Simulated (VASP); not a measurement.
# CdI2 (P-3m1) in VASP: a series of runs

Runs on CdI2. Level: PBEsol. Tasks: single point.

All numbers are computed with VASP 6.6.1; they aren't measurements. Logs are shortened: lines on timing, memory, paths and dates and some standing lists are left out, and cuts for length are marked.

## 1. The cell of the first run

The structure is trigonal, space group P-3m1 (No. 164). The conventional cell has a = 4.136 Å, b = 4.136 Å, c = 7.082 Å, α = 90.00°, β = 90.00°, γ = 120.00°. Within 3.9 Å of Cd (site symmetry -3m) lie 6 I at 2.96 Å. I (site symmetry 3m) has 3 Cd at 2.96 Å within 3.9 Å.

## 2. Single point, PBEsol (in-plane strain -0.02, then relaxed in part)

INCAR

```
SYSTEM = CdI2
PREC = Accurate ; ENCUT = 500
EDIFF = 1E-6 ; ISMEAR = 0
SIGMA = 0.01 ; LREAL = .False.
LASPH = .True. ; NELM = 120
ALGO = Normal ; ISIF = 2
LWAVE = .False. ; LCHARG = .True.
GGA = PS ; LELF = .True.
LVHAR = .True. ; NBANDS = 20
GGA_COMPAT = .False.
```

KPOINTS

```
Automatic mesh
0
Gamma
  6 6 4
  0 0 0
```

POSCAR

```
CdI2
1.0
    4.1361963501      0.0000000000      0.0000000000
   -2.0680981751      3.5820511142      0.0000000000
    0.0000000000      0.0000000000      7.0823673290
Cd I
1 2
Direct
    0.0000000000      0.0000000000      0.0000000000
    0.3333333333      0.6666666667      0.2459738051
    0.6666666667      0.3333333333      0.7540261949
```

Potentials or basis: VASP PAW PBE potentials, release 64 (Cd, I).

Launch:

```bash
$ cat potpaw_PBE.64/Cd/POTCAR potpaw_PBE.64/I/POTCAR > POTCAR
$ mpirun -np 1 vasp_std > vasp.out
```

OUTCAR:

```text
SYSTEM = CdI2
   PREC = Accurate
   ENCUT = 500
   EDIFF = 1E-6
   ISMEAR = 0
   LREAL = .False.
   LASPH = .True.
   NELM = 120
   ISIF = 2
   GGA = PS

 ion  position               nearest neighbor table
   1  0.000  0.000  0.000-   2 2.96   3 2.96   3 2.96   2 2.96   3 2.96   2 2.96
   2  0.333  0.667  0.246-   1 2.96   1 2.96   1 2.96
   3  0.667  0.333  0.754-   1 2.96   1 2.96   1 2.96

  LATTYP: Found a hexagonal cell.
 ALAT       =     4.1361963501
 C/A-ratio  =     1.7122899228

  Lattice vectors:

 A1 = (   4.1361963501,   0.0000000000,   0.0000000000)
 A2 = (  -2.0680981751,   3.5820511142,   0.0000000000)
 A3 = (   0.0000000000,   0.0000000000,   7.0823673290)

Analysis of symmetry for initial positions (statically):
=====================================================================
 Subroutine PRICEL returns:
 Original cell was already a primitive cell.

 Routine SETGRP: Setting up the symmetry group for a
 hexagonal supercell.

 Subroutine GETGRP returns: Found 12 space group operations
 (whereof 12 operations were pure point group operations)
 out of a pool of 24 trial point group operations.

The static configuration has the point symmetry D_3d.

Analysis of symmetry for dynamics (positions and initial velocities):
=====================================================================
 Subroutine PRICEL returns:
 Original cell was already a primitive cell.

 Routine SETGRP: Setting up the symmetry group for a
 hexagonal supercell.

 Subroutine GETGRP returns: Found 12 space group operations
 (whereof 12 operations were pure point group operations)
 out of a pool of 24 trial point group operations.

The dynamic configuration has the point symmetry D_3d.

 Subroutine INISYM returns: Found 12 space group operations
 (whereof 12 operations are pure point group operations),
 and found     1 'primitive' translations

----------------------------------------------------------------------------------------

                                     Primitive cell

  volume of cell :     104.9328

  direct lattice vectors                    reciprocal lattice vectors
     4.136196350  0.000000000  0.000000000     0.241768020  0.139584831  0.000000000
    -2.068098175  3.582051114  0.000000000     0.000000000  0.279169662  0.000000000
     0.000000000  0.000000000  7.082367329     0.000000000  0.000000000  0.141195726

  length of vectors
     4.136196350  4.136196350  7.082367329     0.279169662  0.279169662  0.141195726

  position of ions in fractional coordinates (direct lattice)
     0.000000000  0.000000000  0.000000000
     0.333333333  0.666666667  0.245973805
     0.666666667  0.333333333  0.754026195

  ion indices of the primitive-cell ions
   primitive index   ion index
                 1           1
                 2           2
                 3           3

----------------------------------------------------------------------------------------

 KPOINTS: Automatic mesh

Automatic generation of k-mesh.
 Grid dimensions read from file:
 generate k-points for:    6    6    4

 Generating k-lattice:

  Cartesian coordinates                     Fractional coordinates (reciprocal lattice)
     0.040294670  0.023264139  0.000000000     0.166666667  0.000000000  0.000000000
     0.000000000  0.046528277  0.000000000     0.000000000  0.166666667  0.000000000
     0.000000000  0.000000000  0.035298932     0.000000000  0.000000000  0.250000000

  Length of vectors
     0.046528277  0.046528277  0.035298932

  Shift w.r.t. Gamma in fractional coordinates (k-lattice)
     0.000000000  0.000000000  0.000000000

 Subroutine IBZKPT returns following result:
 ===========================================

 Found     24 irreducible k-points:

 Following reciprocal coordinates:
            Coordinates               Weight
  0.000000  0.000000  0.000000      1.000000
  0.166667  0.000000  0.000000      6.000000
  0.333333  0.000000  0.000000      6.000000
  0.500000  0.000000  0.000000      3.000000
  0.166667  0.166667  0.000000      6.000000
  0.333333  0.166667  0.000000     12.000000
[... 16 lines left out ...]
  0.333333  0.166667  0.500000     12.000000
  0.333333  0.333333  0.500000      2.000000
   k-points           NKPTS =     24   k-points in BZ     NKDIM =     24   number of bands    NBANDS=     20
   number of dos      NEDOS =    301   number of ions     NIONS =      3
   total plane-waves  NPLWV =  48600
   dimension x,y,z NGX =    30 NGY =   30 NGZ =   54
   dimension x,y,z NGXF=    60 NGYF=   60 NGZF=  108
   ions per type =               1   2
   NGX,Y,Z   is equivalent  to a cutoff of  12.06, 12.06, 12.68 a.u.
   NGXF,Y,Z  is equivalent  to a cutoff of  24.12, 24.12, 25.35 a.u.
 SYSTEM =  CdI2
   PREC   = accura    normal or accurate (medium, high low for compatibility)
   ISTART =      0    job   : 0-new  1-cont  2-samecut
   ICHARG =      2    charge: 1-file 2-atom 10-const
   ISPIN  =      1    spin polarized calculation?
   LNONCOLLINEAR =      F non collinear calculations
   LSORBIT =      F    spin-orbit coupling
   LASPH  =      T    aspherical Exc in radial PAW
   ENCUT  =  500.0 eV  36.75 Ry    6.06 a.u.   7.54  7.54 12.91*2*pi/ulx,y,z
   NELM   =    120;   NELMIN=  2; NELMDL= -5     # of ELM steps
   EDIFF  = 0.1E-05   stopping-criterion for ELM
   LREAL  =      F    real-space projection
   EDIFFG = 0.1E-04   stopping-criterion for IOM
   NSW    =      0    number of steps for IOM
   IBRION =     -1    ionic relax: 0-MD 1-quasi-New 2-CG
   NFREE  =      0    steps in history (QN), initial steepest desc. (CG)
   ISIF   =      2    stress and relaxation
   ISYM   =      2    0-nonsym 1-usesym 2-fastsym
   POTIM  = 0.5000    time-step for ionic-motion
   TEBEG  =    0.0;   TEEND  =   0.0 temperature during run
   PSTRESS=    0.0 pullay stress
   NELECT =      26.0000    total number of electrons
   NUPDOWN=      -1.0000    fix difference up-down
   EMIN   =  10.00;   EMAX   =-10.00  energy-range for DOS
   EFERMI =   0.00;   METHOD = LEGACY
   ISMEAR =     0;   SIGMA  =   0.01  broadening in eV -4-tet -1-fermi 0-gaus
   EFERMI_NEDOS =   21; number of points for ismear=-14 and -15
   IALGO  =     38    algorithm
   IMIX   =      4    mixing-type and parameters
     AMIX     =   0.40;   BMIX     =  1.00
     AMIX_MAG =   1.60;   BMIX_MAG =  1.00
  volume/ion in A,a.u.               =      34.98       236.04
  Fermi-wavevector in a.u.,A,eV,Ry     =   1.028242  1.943096 14.385200  1.057282
  Thomas-Fermi vector in A             =   2.162229
   LORBIT       =      0    0 simple, 1 ext, 2 COOP (PROOUT), +10 PAW based schemes
   GGA     = PS    functional components
   LHFCALC =     F    Hartree Fock is set to
   AEXX    =    0.0000 exact exchange contribution
   IVDW    =     0    specifies the selected vdW correction
   LEPSILON=     F    determine dielectric tensor
   LRPA    =     F    only Hartree local field effects (RPA)
 non-spin polarized calculation
 Gauss-broadening in eV      SIGMA  =   0.01
  energy-cutoff  :      500.00
  volume of cell :      104.93
 maximum number of plane-waves:      2690
   NGX = 15   NGY = 15   NGZ = 25

 number of electron      26.0000006 magnetization

 Free energy of the ion-electron system (eV)
  ---------------------------------------------------
  ext. energy  EPLUGINS =         0.00000000
  ---------------------------------------------------
  free energy    TOTEN  =        -6.35829305 eV

  energy without entropy =       -6.35829305  energy(sigma->0) =       -6.35829305

 E-fermi :   2.2550     XC(G=0):  -8.8236

 val. band max:        2.2132673550   @ k =   0.0000   0.0000   0.5000
 cond. band min:       4.3805230783   @ k =   0.5000   0.0000   0.5000
 fundamental gap:      2.1672557232
 Fermi energy:         2.2549839453

 k-point     1 :       0.0000    0.0000    0.0000
  band No.  band energies     occupation
      1     -10.2054      2.00000
      2      -9.5208      2.00000
      3      -5.5072      2.00000
      4      -5.5072      2.00000
      5      -5.3940      2.00000
      6      -5.2882      2.00000
[... 12 lines left out ...]
     19      11.0510      0.00000
     20      11.3060      0.00000

 k-point     2 :       0.1667    0.0000    0.0000
  band No.  band energies     occupation
      1     -10.0532      2.00000
      2      -9.4824      2.00000
      3      -5.4848      2.00000
      4      -5.4502      2.00000
      5      -5.3572      2.00000
      6      -5.2952      2.00000
[... 12 lines left out ...]
     19      10.2829      0.00000
     20      10.9166      0.00000

 k-point     3 :       0.3333    0.0000    0.0000
  band No.  band energies     occupation
      1      -9.7024      2.00000
      2      -9.4143      2.00000
      3      -5.4647      2.00000
      4      -5.3985      2.00000
      5      -5.3011      2.00000
      6      -5.2423      2.00000
[... 12 lines left out ...]
     19      10.5465      0.00000
     20      11.0779      0.00000

 k-point     4 :       0.5000    0.0000    0.0000
  band No.  band energies     occupation
      1      -9.4513      2.00000
      2      -9.4309      2.00000
      3      -5.4659      2.00000
      4      -5.4107      2.00000
      5      -5.2942      2.00000
      6      -5.2086      2.00000
[... 12 lines left out ...]
     19      11.0658      0.00000
     20      11.3418      0.00000

 k-point     5 :       0.1667    0.1667    0.0000
  band No.  band energies     occupation
      1      -9.8000      2.00000
      2      -9.4275      2.00000
      3      -5.4640      2.00000
      4      -5.3753      2.00000
      5      -5.3192      2.00000
      6      -5.2689      2.00000
[... 12 lines left out ...]
     19       9.3093      0.00000
     20      11.3302      0.00000
[... 353 lines left out ...]
      6      -5.2087      2.00000
[... 12 lines left out ...]
     19      11.3102      0.00000
     20      11.6198      0.00000

 k-point    22 :       0.1667    0.1667    0.5000
  band No.  band energies     occupation
      1      -9.6957      2.00000
      2      -9.5426      2.00000
      3      -5.4598      2.00000
      4      -5.3896      2.00000
      5      -5.3171      2.00000
      6      -5.2838      2.00000
[... 12 lines left out ...]
     19      10.1879      0.00000
     20      10.9003      0.00000

 k-point    23 :       0.3333    0.1667    0.5000
  band No.  band energies     occupation
      1      -9.4722      2.00000
      2      -9.4107      2.00000
      3      -5.4240      2.00000
      4      -5.3738      2.00000
      5      -5.2833      2.00000
      6      -5.2351      2.00000
[... 12 lines left out ...]
     19      10.1344      0.00000
     20      11.6692      0.00000

 k-point    24 :       0.3333    0.3333    0.5000
  band No.  band energies     occupation
      1      -9.3816      2.00000
      2      -9.3816      2.00000
      3      -5.3339      2.00000
      4      -5.3339      2.00000
      5      -5.2602      2.00000
      6      -5.2395      2.00000
[... 12 lines left out ...]
     19      11.1755      0.00000
     20      11.1755      0.00000

------------------------ aborting loop because EDIFF is reached ----------------------------------------

  FORCE on cell =-STRESS in cart. coord.  units (eV):
  Direction    XX          YY          ZZ          XY          YZ          ZX
  --------------------------------------------------------------------------------------
  -------------------------------------------------------------------------------------
  Total        0.8344578      0.8344578      0.0924354     -0.0000000      0.0000000     -0.0000000
  in kB       12.7410023     12.7410023      1.4113585     -0.0000000      0.0000000     -0.0000000
  external PRESSURE =       8.9644544 kB  Pullay stress =       0.0000000 kB

 VOLUME and BASIS-vectors are now :
 -----------------------------------------------------------------------------
  energy-cutoff  :      500.00
  volume of cell :      104.93
      direct lattice vectors                 reciprocal lattice vectors
     4.136196350  0.000000000  0.000000000     0.241768020  0.139584831  0.000000000
    -2.068098175  3.582051114  0.000000000     0.000000000  0.279169662  0.000000000
     0.000000000  0.000000000  7.082367329     0.000000000  0.000000000  0.141195726

 POSITION                                       TOTAL-FORCE (eV/Angst)
 -----------------------------------------------------------------------------------
      0.00000      0.00000      0.00000        -0.000000      0.000000      0.000000
     -0.00000      2.38803      1.74208        -0.000000     -0.000000      0.029267
      2.06810      1.19402      5.34029         0.000000      0.000000     -0.029267
 -----------------------------------------------------------------------------------
    total drift:                                0.000000     -0.000000      0.000000

  FREE ENERGIE OF THE ION-ELECTRON SYSTEM (eV)
  ---------------------------------------------------
  free  energy   TOTEN  =        -6.3582930496 eV

  energy  without entropy=       -6.3582930496  energy(sigma->0) =       -6.35829305
```

Run time: 74 s. Hardware: 1 thread of Intel Xeon 8259CL, shared host; peak memory 0.23 GiB.

Results:

- Free energy: -6.3583 eV
- Pressure: 0.9 GPa
- Largest force: 0.029 eV/Å
- Band gap on the k mesh: 2.17 eV (least direct gap 2.56 eV)

Forces on the atoms (eV/Å):
```
Cd   0.000  0.000  0.000
I    0.000  0.000  0.029
I    0.000  0.000 -0.029
```

Stress tensor (GPa, compression positive):
```
1.27 0.00 0.00
0.00 1.27 0.00
0.00 0.00 0.14
```

Levels at points of the mesh, in eV from the valence-band top:
| k point | band 9 | band 10 | band 11 | band 12 | band 13 | band 14 | band 15 | band 16 | band 17 | band 18 |
| --- | --- | --- | --- | --- | --- | --- | --- | --- | --- | --- |
| (0.00, 0.00, 0.00) | -0.51 | -0.33 | -0.33 | -0.11 | -0.11 | 2.45 | 4.38 | 6.33 | 6.33 | 7.90 |
| (0.50, 0.00, 0.00) | -3.17 | -2.23 | -1.59 | -0.87 | -0.24 | 2.50 | 4.75 | 5.67 | 6.45 | 7.05 |
| (0.00, 0.00, 0.50) | -1.88 | -0.42 | -0.42 | 0.00 | 0.00 | 3.63 | 4.40 | 6.17 | 6.17 | 7.62 |
| (0.50, 0.00, 0.50) | -3.51 | -1.57 | -1.43 | -0.68 | -0.49 | 2.17 | 4.60 | 5.49 | 6.21 | 7.11 |

Caveat: the cell differs from its parent crystal (in-plane strain -0.02, then relaxed in part); the PAW data sets were made with another functional, which shifts forces and pressure a little; spin-orbit coupling is left out, which moves the levels of the heavy elements; this functional lacks dispersion, which binds layers or chains, so the pressure and a relaxed spacing across them are unreliable. A k mesh can miss the band edges.

## 3. Single point, PBEsol (in-plane strain -0.02)

INCAR

```
PREC = Accurate
ENCUT = 500
EDIFF = 1E-6
ISMEAR = 0
SIGMA = 0.01
LREAL = False
LASPH = True
NELM = 120
ALGO = Normal
ISIF = 2
LWAVE = False
LCHARG = False
GGA = PS
NBANDS = 20
GGA_COMPAT = False
```

KPOINTS

```
Automatic mesh
0
Gamma
  6 6 4
```

POSCAR

```
CdI2
1.0
    4.1361963501      0.0000000000      0.0000000000
   -2.0680981751      3.5820511142      0.0000000000
    0.0000000000      0.0000000000      7.0597244101
Cd I
1 2
Direct
    0.0000000000      0.0000000000      0.0000000000
    0.3333333333      0.6666666667      0.2442538740
    0.6666666667      0.3333333333      0.7557461260
```

Potentials or basis: VASP PAW PBE potentials, release 64 (Cd, I).

Launch:

```bash
$ cat potpaw_PBE.64/Cd/POTCAR potpaw_PBE.64/I/POTCAR > POTCAR
$ mpirun -np 1 vasp_std > vasp.out
```

Wall time 71 s (1 thread of Intel Xeon 8259CL, shared host); peak memory 0.23 GiB.

The run converged. Its results:

| Item | Value |
| --- | --- |
| Free energy | -6.3555 eV |
| Pressure | 1.3 GPa |
| Largest force | 0.126 eV/Å |
| Band gap on the k mesh | 2.22 eV (least direct gap 2.61 eV) |

Forces in eV/Å, atoms in the order of the input:
```
Cd   0.000  0.000  0.000
I    0.000  0.000  0.126
I    0.000  0.000 -0.126
```

Stress tensor (GPa, compression positive):
```
1.56 0.00 0.00
0.00 1.56 0.00
0.00 0.00 0.65
```

Levels at points of the mesh, in eV from the valence-band top:
| k point | band 9 | band 10 | band 11 | band 12 | band 13 | band 14 | band 15 | band 16 | band 17 | band 18 |
| --- | --- | --- | --- | --- | --- | --- | --- | --- | --- | --- |
| (0.00, 0.00, 0.00) | -0.48 | -0.34 | -0.34 | -0.11 | -0.11 | 2.50 | 4.36 | 6.31 | 6.31 | 7.91 |
| (0.50, 0.00, 0.00) | -3.19 | -2.22 | -1.62 | -0.84 | -0.23 | 2.53 | 4.78 | 5.70 | 6.48 | 7.14 |
| (0.00, 0.00, 0.50) | -1.84 | -0.43 | -0.43 | 0.00 | 0.00 | 3.66 | 4.39 | 6.16 | 6.16 | 7.71 |
| (0.50, 0.00, 0.50) | -3.52 | -1.56 | -1.47 | -0.65 | -0.47 | 2.22 | 4.65 | 5.52 | 6.22 | 7.15 |

Caveat: the cell differs from its parent crystal (in-plane strain -0.02); the PAW data sets were made with another functional, which shifts forces and pressure a little; spin-orbit coupling is left out, which moves the levels of the heavy elements; this functional lacks dispersion, which binds layers or chains, so the pressure and a relaxed spacing across them are unreliable. A k mesh can miss the band edges.
